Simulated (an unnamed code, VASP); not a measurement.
One calculation of Ta27N26, two programs

```
Ta N
1.0
     7.79400    4.49987    0.00000
    -7.79400    4.49987    0.00000
     0.00000    0.00000    8.73300
Ta N
27 26
Direct
  0.33238 0.33268 0.16609
  0.33272 0.33391 0.49981
  0.33237 0.33267 0.83352
  0.66765 0.00063 0.16585
  0.66782 0.00018 0.49981
  0.66765 0.00062 0.83376
  0.99993 0.66847 0.16721
  0.00028 0.66611 0.49980
  0.99988 0.66841 0.83236
  0.33179 0.00029 0.16727
  0.33407 0.99989 0.49981
  0.33176 0.00026 0.83238
  0.66749 0.66780 0.16608
  0.66627 0.66747 0.49980
  0.66748 0.66779 0.83351
  0.99957 0.33257 0.16585
  0.00001 0.33238 0.49980
  0.99957 0.33256 0.83376
  0.00842 0.99173 0.99980
  0.00203 0.99818 0.33175
  0.00203 0.99816 0.66787
  0.33086 0.66932 0.99980
  0.33249 0.66770 0.33249
  0.33249 0.66770 0.66712
  0.66542 0.33473 0.99981
  0.66602 0.33417 0.33294
  0.66602 0.33416 0.66666
  0.13301 0.86719 0.33730
  0.13300 0.86717 0.66231
  0.46361 0.53655 0.99980
  0.46352 0.53667 0.33273
  0.46352 0.53667 0.66689
  0.79652 0.20368 0.99981
  0.79739 0.20282 0.33306
  0.79739 0.20281 0.66655
  0.40137 0.19999 0.99981
  0.40435 0.20309 0.33397
  0.40435 0.20307 0.66567
  0.74400 0.87293 0.99981
  0.73954 0.86981 0.33274
  0.73953 0.86980 0.66687
  0.06871 0.53739 0.99980
  0.07046 0.53425 0.33329
  0.07047 0.53424 0.66630
  0.12726 0.25620 0.99981
  0.13038 0.26066 0.33273
  0.13038 0.26065 0.66688
  0.46281 0.93147 0.99981
  0.46597 0.92974 0.33330
  0.46595 0.92974 0.66632
  0.80013 0.59876 0.99979
  0.79713 0.59584 0.33392
  0.79710 0.59583 0.66566
```

Alike in both runs: task single point; functional PBE; k mesh 3 × 3 × 2; occupations gaussian, width 0.05 eV; collinear spin.

|  | VASP | unnamed code |
| --- | --- | --- |
| version | VASP 6.6.1 | unnamed code |
| potentials or method | VASP PAW PBE potentials, release 64 (Ta_pv, N) | scalar-relativistic, plane waves, PAW |
| plane-wave cutoff (eV) | 520 | 420 |
| valence electrons in the cell | 427 | 481 |

```csv
,VASP,unnamed code,unnamed code less VASP
gap on the k mesh at the Fermi level (eV),none,none,-
rms of the force components (eV/Å),0.006,0.003,-0.0037
net moment per atom (μB),0.00,0.00,0.000
```

Atom by atom the forces differ by 0.006 eV/Å (rms over components). A gap of «none» marks a metal or a gap that the smearing closes. VASP's potentials hold 427 valence electrons a cell and the unnamed code's 481, so a difference there can come from the potentials and not from the codes. The unnamed code's warnings: seeded moment not kept.

Neither program's run includes spin-orbit coupling.

How long it took:

|  | VASP | unnamed code |
| --- | --- | --- |
| wall time | not given | 268 s |
| run on | 1 MPI rank | 8 threads |
| processor | AMD EPYC 7R13 (Zen 3) | Arm Neoverse V2 |
| GPUs | 1 NVIDIA H100 GPU | none |
| launch command | `mpirun -np 1 vasp_std > vasp.out` | `dft run input.yaml --threads 8 --pin off --max-ram 16384MiB --backend cpu --events-out ev --progress --plain --runs-dir out` |

Each time is that of a single run on a shared host, so it is rough. A time includes anything else that the run computed. The unnamed code was a development build. These times show the scale of the cost.
